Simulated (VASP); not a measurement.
# PbSe (Cmcm) in VASP: single point with PBEsol

Aim: the single point of PbSe with PBEsol.

Program: VASP 6.6.1. These are calculated values, not measurements. Logs are shortened: lines on timing, memory, paths and dates and some standing lists are left out, and cuts for length are marked.

## Step 1: The cell of the first run

Symmetry: Cmcm, No. 63, orthorhombic system. The conventional cell has a = 4.139 Å, b = 11.923 Å, c = 4.258 Å, α = 90.00°, β = 90.00°, γ = 90.00°. Within 3.5 Å of Pb (site symmetry m2m) lie 5 Se at 2.67 to 2.97 Å. Within 3.5 Å of Se (site symmetry m2m) lie 5 Pb at 2.67 to 2.97 Å.

## Step 2: Single point, PBEsol (S replaced by Se, lengths x 1.036, strained)

Contents of INCAR:

```
PREC     = Accurate       # precision mode
ENCUT    = 500            # plane-wave cutoff, eV
EDIFF    = 1E-6           # SCF threshold, eV
ISMEAR   = 0              # smearing method
SIGMA    = 0.1            # smearing width, eV
LREAL    = False          # projectors in reciprocal space
LASPH    = True           # aspherical terms in the spheres
NELM     = 120            # most SCF steps
ALGO     = Normal         # electronic algorithm
ISIF     = 2              # what is computed and relaxed
LWAVE    = False          # write WAVECAR
LCHARG   = True           # write CHGCAR
GGA      = PS             # functional
LELF     = True           # ELF
LVHAR    = True         
NBANDS   = 28             # bands
GGA_COMPAT= False
```

Contents of KPOINTS:

```
regular mesh
0
Gamma
  6 6 4
```

Contents of POSCAR:

```
PbSe
1.0
    2.0695579035     -5.9613547025      0.0000000000
    2.0695579035      5.9613547025      0.0000000000
    0.0000000000      0.0000000000      4.2579345648
Pb Se
2 2
Direct
    0.8694366500      0.1305633500      0.7500000000
    0.1305633500      0.8694366500      0.2500000000
    0.6452029100      0.3547970900      0.7500000000
    0.3547970900      0.6452029100      0.2500000000
```

Potentials or basis: VASP PAW PBE potentials, release 64 (Pb_d, Se).

The run is started by

```console
$ cat potpaw_PBE.64/Pb_d/POTCAR potpaw_PBE.64/Se/POTCAR > POTCAR
$ mpirun -np 1 vasp_std > vasp.out
```

OUTCAR:

```text
PREC = Accurate
   ENCUT = 500
   EDIFF = 1E-6
   ISMEAR = 0
   LREAL = False
   LASPH = True
   NELM = 120
   ISIF = 2
   GGA = PS

 ion  position               nearest neighbor table
   1  0.869  0.131  0.750-   3 2.67   4 2.97   4 2.97   4 2.97   4 2.97   2 3.77   2 3.77   2 4.11
                             2 4.11   2 4.11   2 4.11
   2  0.131  0.869  0.250-   4 2.67   3 2.97   3 2.97   3 2.97   3 2.97   1 3.77   1 3.77   1 4.11
                             1 4.11   1 4.11   1 4.11
   3  0.645  0.355  0.750-   1 2.67   2 2.97   2 2.97   2 2.97   2 2.97
   4  0.355  0.645  0.250-   2 2.67   1 2.97   1 2.97   1 2.97   1 2.97

  LATTYP: Found a base centered orthorhombic cell.
 ALAT       =     4.1391158070
 B/A-ratio  =     2.8804966957
 C/A-ratio  =     1.0287063139

  Lattice vectors:

 A1 = (   2.0695579035,  -5.9613547025,   0.0000000000)
 A2 = (   2.0695579035,   5.9613547025,   0.0000000000)
 A3 = (   0.0000000000,   0.0000000000,   4.2579345648)

Analysis of symmetry for initial positions (statically):
=====================================================================
 Subroutine PRICEL returns:
 Original cell was already a primitive cell.

 Routine SETGRP: Setting up the symmetry group for a
 base centered orthorhombic supercell.

 Subroutine GETGRP returns: Found  8 space group operations
 (whereof  4 operations were pure point group operations)
 out of a pool of  8 trial point group operations.

The static configuration has the point symmetry C_2h.
 The point group associated with its full space group is D_2h.

Analysis of symmetry for dynamics (positions and initial velocities):
=====================================================================
 Subroutine PRICEL returns:
 Original cell was already a primitive cell.

 Routine SETGRP: Setting up the symmetry group for a
 base centered orthorhombic supercell.

 Subroutine GETGRP returns: Found  8 space group operations
 (whereof  4 operations were pure point group operations)
 out of a pool of  8 trial point group operations.

The dynamic configuration has the point symmetry C_2h.
 The point group associated with its full space group is D_2h.

 Subroutine INISYM returns: Found  8 space group operations
 (whereof  4 operations are pure point group operations),
 and found     1 'primitive' translations
[... 95 lines left out ...]
   LSORBIT =      F    spin-orbit coupling
   LASPH  =      T    aspherical Exc in radial PAW
   ENCUT  =  500.0 eV  36.75 Ry    6.06 a.u.  11.51 11.51  7.76*2*pi/ulx,y,z
   NELM   =    120;   NELMIN=  2; NELMDL= -5     # of ELM steps
   EDIFF  = 0.1E-05   stopping-criterion for ELM
   LREAL  =      F    real-space projection
   EDIFFG = 0.1E-04   stopping-criterion for IOM
   NSW    =      0    number of steps for IOM
   IBRION =     -1    ionic relax: 0-MD 1-quasi-New 2-CG
   NFREE  =      0    steps in history (QN), initial steepest desc. (CG)
   ISIF   =      2    stress and relaxation
   ISYM   =      2    0-nonsym 1-usesym 2-fastsym
   POTIM  = 0.5000    time-step for ionic-motion
   TEBEG  =    0.0;   TEEND  =   0.0 temperature during run
   PSTRESS=    0.0 pullay stress
   NELECT =      40.0000    total number of electrons
   NUPDOWN=      -1.0000    fix difference up-down
   EMIN   =  10.00;   EMAX   =-10.00  energy-range for DOS
   EFERMI =   0.00;   METHOD = LEGACY
   ISMEAR =     0;   SIGMA  =   0.10  broadening in eV -4-tet -1-fermi 0-gaus
   EFERMI_NEDOS =   21; number of points for ismear=-14 and -15
   IALGO  =     38    algorithm
   IMIX   =      4    mixing-type and parameters
     AMIX     =   0.40;   BMIX     =  1.00
     AMIX_MAG =   1.60;   BMIX_MAG =  1.00
  volume/ion in A,a.u.               =      26.27       177.25
  Fermi-wavevector in a.u.,A,eV,Ry     =   1.186527  2.242211 19.154915  1.407847
  Thomas-Fermi vector in A             =   2.322698
   LORBIT       =      0    0 simple, 1 ext, 2 COOP (PROOUT), +10 PAW based schemes
   GGA     = PS    functional components
   LHFCALC =     F    Hartree Fock is set to
   AEXX    =    0.0000 exact exchange contribution
   IVDW    =     0    specifies the selected vdW correction
   LEPSILON=     F    determine dielectric tensor
   LRPA    =     F    only Hartree local field effects (RPA)
 non-spin polarized calculation
 Gauss-broadening in eV      SIGMA  =   0.10
  energy-cutoff  :      500.00
  volume of cell :      105.06
 maximum number of plane-waves:      2698
 NGX is ok and might be reduce to    48

 number of electron      40.0000001 magnetization

 Free energy of the ion-electron system (eV)
  ---------------------------------------------------
  ext. energy  EPLUGINS =         0.00000000
  ---------------------------------------------------
  free energy    TOTEN  =       -17.45682248 eV

  energy without entropy =      -17.45682248  energy(sigma->0) =      -17.45682248

 E-fermi :   5.7149     XC(G=0): -10.1216

 val. band max:        5.3025781434   @ k =   0.0000   0.0000   0.5000
 cond. band min:       6.1366746282   @ k =   0.5000   0.5000   0.0000
 fundamental gap:      0.8340964848
 Fermi energy:         5.7148623863

 k-point     1 :       0.0000    0.0000    0.0000
  band No.  band energies     occupation
      1     -11.1985      2.00000
      2     -11.0174      2.00000
      3     -10.9948      2.00000
      4     -10.9917      2.00000
      5     -10.9644      2.00000
      6     -10.9642      2.00000
[... 733 lines left out ...]
     27      12.1819      0.00000
     28      13.3093      0.00000

 [... further k-points ...]

------------------------ aborting loop because EDIFF is reached ----------------------------------------

  FORCE on cell =-STRESS in cart. coord.  units (eV):
  Direction    XX          YY          ZZ          XY          YZ          ZX
  --------------------------------------------------------------------------------------
  -------------------------------------------------------------------------------------
  Total        3.5723081      4.1399550      3.3834540      0.0000000      0.0000000      0.0000000
  in kB       54.4763458     63.1327457     51.5963916      0.0000000      0.0000000      0.0000000
  external PRESSURE =      56.4018277 kB  Pullay stress =       0.0000000 kB

 VOLUME and BASIS-vectors are now :
 -----------------------------------------------------------------------------
  energy-cutoff  :      500.00
  volume of cell :      105.06
      direct lattice vectors                 reciprocal lattice vectors
     2.069557903 -5.961354703  0.000000000     0.241597492 -0.083873553  0.000000000
     2.069557903  5.961354703  0.000000000     0.241597492  0.083873553  0.000000000
     0.000000000  0.000000000  4.257934565     0.000000000  0.000000000  0.234855652

 POSITION                                       TOTAL-FORCE (eV/Angst)
 -----------------------------------------------------------------------------------
      2.06956     -4.40469      3.19345         0.000000     -0.878089     -0.000000
      2.06956      4.40469      1.06448         0.000000      0.878089      0.000000
      2.06956     -1.73121      3.19345         0.000000      0.828283      0.000000
      2.06956      1.73121      1.06448         0.000000     -0.828283      0.000000
 -----------------------------------------------------------------------------------
    total drift:                               -0.000000     -0.000000      0.000000

  FREE ENERGIE OF THE ION-ELECTRON SYSTEM (eV)
  ---------------------------------------------------
  free  energy   TOTEN  =       -17.4568224789 eV

  energy  without entropy=      -17.4568224789  energy(sigma->0) =      -17.45682248
```

OSZICAR:

```text
N       E                     dE             d eps       ncg     rms          rms(c)
DAV:   1     0.410932947788E+03    0.41093E+03   -0.18443E+04  2184   0.149E+03
DAV:   2     0.256936404705E+02   -0.38524E+03   -0.37407E+03  2208   0.398E+02
DAV:   3    -0.161201838145E+02   -0.41814E+02   -0.40858E+02  2856   0.150E+02
DAV:   4    -0.178645863735E+02   -0.17444E+01   -0.17392E+01  2600   0.313E+01
DAV:   5    -0.179228174998E+02   -0.58231E-01   -0.58226E-01  2872   0.619E+00    0.436E+00
DAV:   6    -0.174728538799E+02    0.44996E+00   -0.91852E-01  3016   0.765E+00    0.256E+00
DAV:   7    -0.174590916717E+02    0.13762E-01   -0.31072E-01  3148   0.262E+00    0.126E+00
DAV:   8    -0.174586706240E+02    0.42105E-03   -0.44013E-02  3208   0.187E+00    0.168E-01
DAV:   9    -0.174567565193E+02    0.19141E-02   -0.92697E-03  3024   0.889E-01    0.418E-02
DAV:  10    -0.174568210812E+02   -0.64562E-04   -0.70050E-04  2412   0.134E-01    0.270E-02
DAV:  11    -0.174568220987E+02   -0.10174E-05   -0.71376E-05  3392   0.615E-02    0.118E-02
DAV:  12    -0.174568224789E+02   -0.38023E-06   -0.56879E-06  2260   0.173E-02
   1 F= -.17456822E+02 E0= -.17456822E+02  d E =-.456337E-10
```

Run time: 2.4 min. Hardware: 1 thread of Oxide Virtual Turin-like, shared host; peak memory 0.26 GiB.

Results:

| Item | Value |
| --- | --- |
| Free energy | -17.4568 eV |
| Pressure | 5.6 GPa |
| Largest force | 0.878 eV/Å |
| Band gap on the k mesh | 0.83 eV (least direct gap 1.23 eV) |

Forces in eV/Å, atoms in the order of the input:
```
Pb   0.000 -0.878  0.000
Pb   0.000  0.878  0.000
Se   0.000  0.828  0.000
Se   0.000 -0.828  0.000
```

Stress tensor (GPa, compression positive):
```
5.45 0.00 0.00
0.00 6.31 0.00
0.00 0.00 5.16
```

Levels at points of the mesh, in eV from the valence-band top:
```tsv
k point	band 17	band 18	band 19	band 20	band 21	band 22	band 23	band 24
(0.00, 0.00, 0.00)	-2.70	-1.81	-1.56	-0.33	4.16	4.89	4.90	5.65
(0.50, 0.00, 0.00)	-1.41	-1.19	-0.37	-0.37	1.68	1.68	1.90	2.81
(0.50, 0.50, 0.00)	-2.12	-2.07	-1.35	-0.39	0.83	4.21	4.49	4.90
(0.00, 0.00, 0.50)	-1.10	-1.10	0.00	0.00	1.60	1.60	2.39	2.39
(0.50, 0.00, 0.50)	-3.57	-3.57	-1.53	-1.53	3.23	3.23	5.72	5.72
(0.50, 0.50, 0.50)	-1.22	-1.22	-0.55	-0.55	1.77	1.77	2.93	2.93
```

Caveat: the cell differs from its parent crystal (S replaced by Se, lengths x 1.036, strained); the cell stands under pressure; the PAW data sets were made with another functional, which shifts forces and pressure a little; spin-orbit coupling is left out, which moves the levels of the heavy elements.
